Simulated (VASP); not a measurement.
# Y2GeS4 (Fd-3m) in VASP: relaxation of cell and atoms with PBE

Aim: the relaxation of cell and atoms of Y2GeS4 with PBE.

Everything below comes from runs of VASP 6.6.1. Logs are shortened: lines on timing, memory, paths and dates and some standing lists are left out, and cuts for length are marked.

### Step 1. The cell of the first run

Symmetry: Fd-3m, No. 227, cubic system. The conventional cell has a = 11.311 Å, b = 11.311 Å, c = 11.311 Å, α = 90.00°, β = 90.00°, γ = 90.00°. Within 3.6 Å of Y (site symmetry -3m) lie 6 S at 2.75 Å. Ge (site symmetry -43m) has 4 S at 2.59 Å within 3.4 Å. S (site symmetry 3m) has 1 Ge at 2.59 Å and 3 Y at 2.75 Å within 3.4 Å.

### Step 2. Relaxation of cell and atoms, PBE

The input, INCAR:

```
PREC     = Accurate       # precision mode
ENCUT    = 600            # plane-wave cutoff, eV
EDIFF    = 1E-6           # SCF threshold, eV
ISMEAR   = 0              # smearing method
SIGMA    = 0.02           # smearing width, eV
LREAL    = F              # projectors in reciprocal space
LASPH    = T              # aspherical terms in the spheres
NELM     = 100            # most SCF steps
ALGO     = Normal         # electronic algorithm
ISIF     = 3              # what is computed and relaxed
LWAVE    = F              # write WAVECAR
LCHARG   = F              # write CHGCAR
GGA      = PE             # functional
IBRION   = 2              # ionic algorithm
NSW      = 100            # ionic steps
EDIFFG   = -0.01          # ionic threshold
```

The input, KPOINTS:

```
regular mesh
0
Gamma
  4 4 4
```

The input, POSCAR:

```
Y2GeS4
1.0
    0.0000000000      5.6554963653      5.6554963653
    5.6554963653      0.0000000000      5.6554963653
    5.6554963653      5.6554963653      0.0000000000
Y Ge S
4 2 8
Direct
    0.6250000000      0.6250000000      0.6250000000
    0.1250000000      0.6250000000      0.6250000000
    0.6250000000      0.1250000000      0.6250000000
    0.6250000000      0.6250000000      0.1250000000
    0.2500000000      0.2500000000      0.2500000000
    0.0000000000      0.0000000000      0.0000000000
    0.3820286407      0.8539140779      0.3820286407
    0.3820286407      0.3820286407      0.3820286407
    0.8539140779      0.3820286407      0.3820286407
    0.3820286407      0.3820286407      0.8539140779
    0.3960859221      0.8679713593      0.8679713593
    0.8679713593      0.3960859221      0.8679713593
    0.8679713593      0.8679713593      0.3960859221
    0.8679713593      0.8679713593      0.8679713593
```

Potentials or basis: VASP PAW PBE potentials, release 64 (Y_sv, Ge_d, S).

Run with:

```bash
$ cat potpaw_PBE.64/Y_sv/POTCAR potpaw_PBE.64/Ge_d/POTCAR potpaw_PBE.64/S/POTCAR > POTCAR
$ mpirun -np 1 vasp_std > vasp.out
```

OUTCAR:

```text
PREC = Accurate
   ENCUT = 600
   EDIFF = 1E-6
   ISMEAR = 0
   LREAL = F
   LASPH = T
   NELM = 100
   ISIF = 3
   GGA = PE
   IBRION = 2
   NSW = 100
   EDIFFG = -0.01

 ion  position               nearest neighbor table
   1  0.625  0.625  0.625-   7 2.75   9 2.75  10 2.75  11 2.75  12 2.75  13 2.75   2 4.00   3 4.00
                             4 4.00   4 4.00   3 4.00   2 4.00
   2  0.125  0.625  0.625-   7 2.75   8 2.75  10 2.75  12 2.75  13 2.75  14 2.75   1 4.00   4 4.00
                             3 4.00   1 4.00   3 4.00   4 4.00
   3  0.625  0.125  0.625-   8 2.75   9 2.75  10 2.75  11 2.75  13 2.75  14 2.75   1 4.00   4 4.00
                             1 4.00   2 4.00   4 4.00   2 4.00
   4  0.625  0.625  0.125-   7 2.75   8 2.75   9 2.75  11 2.75  12 2.75  14 2.75   1 4.00   1 4.00
                             2 4.00   3 4.00   3 4.00   2 4.00
   5  0.250  0.250  0.250-   8 2.59   7 2.59   9 2.59  10 2.59
   6  0.000  0.000  0.000-  14 2.59  12 2.59  13 2.59  11 2.59
   7  0.382  0.854  0.382-   5 2.59   2 2.75   4 2.75   1 2.75
   8  0.382  0.382  0.382-   5 2.59   3 2.75   4 2.75   2 2.75
   9  0.854  0.382  0.382-   5 2.59   3 2.75   4 2.75   1 2.75
  10  0.382  0.382  0.854-   5 2.59   2 2.75   3 2.75   1 2.75
  11  0.396  0.868  0.868-   6 2.59   3 2.75   4 2.75   1 2.75
  12  0.868  0.396  0.868-   6 2.59   2 2.75   4 2.75   1 2.75
  13  0.868  0.868  0.396-   6 2.59   2 2.75   3 2.75   1 2.75
  14  0.868  0.868  0.868-   6 2.59   3 2.75   4 2.75   2 2.75

  LATTYP: Found a face centered cubic cell.
 ALAT       =    11.3109927306

  Lattice vectors:

 A1 = (   0.0000000000,   5.6554963653,   5.6554963653)
 A2 = (   5.6554963653,   0.0000000000,   5.6554963653)
 A3 = (   5.6554963653,   5.6554963653,   0.0000000000)

Analysis of symmetry for initial positions (statically):
=====================================================================
 Subroutine PRICEL returns:
 Original cell was already a primitive cell.

 Routine SETGRP: Setting up the symmetry group for a
 face centered cubic supercell.

 Subroutine GETGRP returns: Found 48 space group operations
 (whereof 24 operations were pure point group operations)
 out of a pool of 48 trial point group operations.

The static configuration has the point symmetry T_d .
 The point group associated with its full space group is O_h .

Analysis of symmetry for dynamics (positions and initial velocities):
=====================================================================
 Subroutine PRICEL returns:
 Original cell was already a primitive cell.

 Routine SETGRP: Setting up the symmetry group for a
 face centered cubic supercell.

 Subroutine GETGRP returns: Found 48 space group operations
 (whereof 24 operations were pure point group operations)
 out of a pool of 48 trial point group operations.

The dynamic configuration has the point symmetry T_d .
 The point group associated with its full space group is O_h .

 Subroutine INISYM returns: Found 48 space group operations
 (whereof 24 operations are pure point group operations),
 and found     1 'primitive' translations

----------------------------------------------------------------------------------------

                                     Primitive cell

  volume of cell :     361.7780

  direct lattice vectors                    reciprocal lattice vectors
     0.000000000  5.655496365  5.655496365    -0.088409570  0.088409570  0.088409570
     5.655496365  0.000000000  5.655496365     0.088409570 -0.088409570  0.088409570
     5.655496365  5.655496365  0.000000000     0.088409570  0.088409570 -0.088409570

  length of vectors
     7.998079662  7.998079662  7.998079662     0.153129867  0.153129867  0.153129867

  position of ions in fractional coordinates (direct lattice)
     0.625000000  0.625000000  0.625000000
     0.125000000  0.625000000  0.625000000
     0.625000000  0.125000000  0.625000000
     0.625000000  0.625000000  0.125000000
     0.250000000  0.250000000  0.250000000
     0.000000000  0.000000000  0.000000000
     0.382028641  0.853914078  0.382028641
     0.382028641  0.382028641  0.382028641
     0.853914078  0.382028641  0.382028641
     0.382028641  0.382028641  0.853914078
     0.396085922  0.867971359  0.867971359
     0.867971359  0.396085922  0.867971359
     0.867971359  0.867971359  0.396085922
     0.867971359  0.867971359  0.867971359

  ion indices of the primitive-cell ions
   primitive index   ion index
                 1           1
                 2           2
                 3           3
                 4           4
                 5           5
                 6           6
                 7           7
                 8           8
                 9           9
                10          10
                11          11
                12          12
                13          13
                14          14

----------------------------------------------------------------------------------------

 KPOINTS: regular mesh

Automatic generation of k-mesh.
 Grid dimensions read from file:
 generate k-points for:    4    4    4

 Generating k-lattice:

  Cartesian coordinates                     Fractional coordinates (reciprocal lattice)
    -0.022102392  0.022102392  0.022102392     0.250000000  0.000000000  0.000000000
     0.022102392 -0.022102392  0.022102392     0.000000000  0.250000000  0.000000000
     0.022102392  0.022102392 -0.022102392     0.000000000  0.000000000  0.250000000

  Length of vectors
     0.038282467  0.038282467  0.038282467

  Shift w.r.t. Gamma in fractional coordinates (k-lattice)
     0.000000000  0.000000000  0.000000000

 Subroutine IBZKPT returns following result:
 ===========================================

 Found      8 irreducible k-points:

 Following reciprocal coordinates:
            Coordinates               Weight
  0.000000  0.000000  0.000000      1.000000
  0.250000  0.000000  0.000000      8.000000
  0.500000  0.000000  0.000000      4.000000
  0.250000  0.250000  0.000000      6.000000
  0.500000  0.250000  0.000000     24.000000
 -0.250000  0.250000  0.000000     12.000000
  0.500000  0.500000  0.000000      3.000000
 -0.250000  0.500000  0.250000      6.000000
   k-points           NKPTS =      8   k-points in BZ     NKDIM =      8   number of bands    NBANDS=     72
   number of dos      NEDOS =    301   number of ions     NIONS =     14
   total plane-waves  NPLWV = 262144
   dimension x,y,z NGX =    64 NGY =   64 NGZ =   64
   dimension x,y,z NGXF=   128 NGYF=  128 NGZF=  128
   ions per type =               4   2   8
   NGX,Y,Z   is equivalent  to a cutoff of  13.30, 13.30, 13.30 a.u.
   NGXF,Y,Z  is equivalent  to a cutoff of  26.61, 26.61, 26.61 a.u.
 SYSTEM =  unknown system
   PREC   = accura    normal or accurate (medium, high low for compatibility)
   ISTART =      0    job   : 0-new  1-cont  2-samecut
   ICHARG =      2    charge: 1-file 2-atom 10-const
   ISPIN  =      1    spin polarized calculation?
   LNONCOLLINEAR =      F non collinear calculations
   LSORBIT =      F    spin-orbit coupling
   LASPH  =      T    aspherical Exc in radial PAW
   ENCUT  =  600.0 eV  44.10 Ry    6.64 a.u.  15.97 15.97 15.97*2*pi/ulx,y,z
   NELM   =    100;   NELMIN=  2; NELMDL= -5     # of ELM steps
   EDIFF  = 0.1E-05   stopping-criterion for ELM
   LREAL  =      F    real-space projection
   EDIFFG = -.1E-01   stopping-criterion for IOM
   NSW    =    100    number of steps for IOM
   IBRION =      2    ionic relax: 0-MD 1-quasi-New 2-CG
   NFREE  =      1    steps in history (QN), initial steepest desc. (CG)
   ISIF   =      3    stress and relaxation
   ISYM   =      2    0-nonsym 1-usesym 2-fastsym
   POTIM  = 0.5000    time-step for ionic-motion
   TEBEG  =    0.0;   TEEND  =   0.0 temperature during run
   PSTRESS=    0.0 pullay stress
   NELECT =     120.0000    total number of electrons
   NUPDOWN=      -1.0000    fix difference up-down
   EMIN   =  10.00;   EMAX   =-10.00  energy-range for DOS
   EFERMI =   0.00;   METHOD = LEGACY
   ISMEAR =     0;   SIGMA  =   0.02  broadening in eV -4-tet -1-fermi 0-gaus
   EFERMI_NEDOS =   21; number of points for ismear=-14 and -15
   IALGO  =     38    algorithm
   IMIX   =      4    mixing-type and parameters
     AMIX     =   0.40;   BMIX     =  1.00
     AMIX_MAG =   1.60;   BMIX_MAG =  1.00
  volume/ion in A,a.u.               =      25.84       174.39
  Fermi-wavevector in a.u.,A,eV,Ry     =   1.133238  2.141510 17.472992  1.284229
  Thomas-Fermi vector in A             =   2.269941
   LORBIT       =      0    0 simple, 1 ext, 2 COOP (PROOUT), +10 PAW based schemes
   GGA     = PE    functional components
   LHFCALC =     F    Hartree Fock is set to
   AEXX    =    0.0000 exact exchange contribution
   IVDW    =     0    specifies the selected vdW correction
   LEPSILON=     F    determine dielectric tensor
   LRPA    =     F    only Hartree local field effects (RPA)
 conjugate gradient relaxation of ions
 non-spin polarized calculation
 Gauss-broadening in eV      SIGMA  =   0.02
  energy-cutoff  :      600.00
  volume of cell :      361.78
 maximum number of plane-waves:     12150
   NGX = 31   NGY = 31   NGZ = 31

--------------------------------------- Ionic step        1  -------------------------------------------

 number of electron     120.0000012 magnetization

 Free energy of the ion-electron system (eV)
  ---------------------------------------------------
  ext. energy  EPLUGINS =         0.00000000
  ---------------------------------------------------
  free energy    TOTEN  =       -89.13890812 eV

  energy without entropy =      -89.13890812  energy(sigma->0) =      -89.13890812

------------------------ aborting loop because EDIFF is reached ----------------------------------------

  FORCE on cell =-STRESS in cart. coord.  units (eV):
  Direction    XX          YY          ZZ          XY          YZ          ZX
  --------------------------------------------------------------------------------------
  -------------------------------------------------------------------------------------
  Total        0.1280580      0.1280580      0.1280580      0.0000000      0.0000000     -0.0000000
  in kB        0.5671201      0.5671201      0.5671201      0.0000000      0.0000000     -0.0000000
  external PRESSURE =       0.5671201 kB  Pullay stress =       0.0000000 kB
[... 177 lines left out ...]
  energy  without entropy=      -89.1475257191  energy(sigma->0) =      -89.14752572

--------------------------------------- Ionic step        5  -------------------------------------------

 number of electron     120.0000018 magnetization

 Free energy of the ion-electron system (eV)
  ---------------------------------------------------
  ext. energy  EPLUGINS =         0.00000000
  ---------------------------------------------------
  free energy    TOTEN  =       -89.14766851 eV

  energy without entropy =      -89.14766851  energy(sigma->0) =      -89.14766851

 E-fermi :   3.1373     XC(G=0):  -8.9628

 val. band max:        2.9120070899   @ k =  -0.2500   0.5000   0.2500
 cond. band min:       4.4180880458   @ k =   0.0000   0.0000   0.0000
 fundamental gap:      1.5060809560
 Fermi energy:         3.1372648549

 k-point     1 :       0.0000    0.0000    0.0000
  band No.  band energies     occupation
      1     -39.3475      2.00000
      2     -39.3354      2.00000
      3     -39.3354      2.00000
      4     -39.3354      2.00000
      5     -21.7450      2.00000
      6     -21.7450      2.00000
[... 630 lines left out ...]
  FREE ENERGIE OF THE ION-ELECTRON SYSTEM (eV)
  ---------------------------------------------------
  free  energy   TOTEN  =       -89.1476685100 eV

  energy  without entropy=      -89.1476685100  energy(sigma->0) =      -89.14766851

 reached required accuracy - stopping structural energy minimisation
```

It took 40 min on 1 thread of Oxide Virtual Turin-like, shared host; peak memory 0.69 GiB.

What came out:

```
Free energy                           : -89.1477 eV
Relaxed volume                        : 25.97 Å³/atom
Relaxed cell                          : a = 8.011 Å, b = 8.011 Å, c = 8.011 Å, α = 60.00°, β = 60.00°, γ = 60.00°
Space group after relaxing (to 0.1 Å) : Fd-3m (No. 227)
Energy gained by relaxing             : 0.6 meV/atom
Ionic steps                           : 5
Pressure after relaxing               : 0.0 GPa
Band gap on the k mesh                : 1.51 eV (least direct gap 1.55 eV)
```

Step by step:
```
step  energy change (eV)  largest force (eV/Å)  pressure (GPa)  volume (Å³)
   1              0.0000                0.1353            0.06       361.78
   2             -0.0057                0.0756            0.07       362.26
   3             -0.0085                0.0056            0.11       362.91
   4             -0.0086                0.0064           -0.09       364.10
   5             -0.0088                0.0010            0.00       363.57
```

Final structure:
```
Y Ge S
1.0
     0.00000    5.66479    5.66479
     5.66479    0.00000    5.66479
     5.66479    5.66479    0.00000
Y Ge S
4 2 8
Direct
  0.62500 0.62500 0.62500
  0.12500 0.62500 0.62500
  0.62500 0.12500 0.62500
  0.62500 0.62500 0.12500
  0.25000 0.25000 0.25000
  0.00000 0.00000 0.00000
  0.38282 0.85153 0.38282
  0.38282 0.38282 0.38282
  0.85153 0.38282 0.38282
  0.38282 0.38282 0.85153
  0.39847 0.86718 0.86718
  0.86718 0.39847 0.86718
  0.86718 0.86718 0.39847
  0.86718 0.86718 0.86718
```
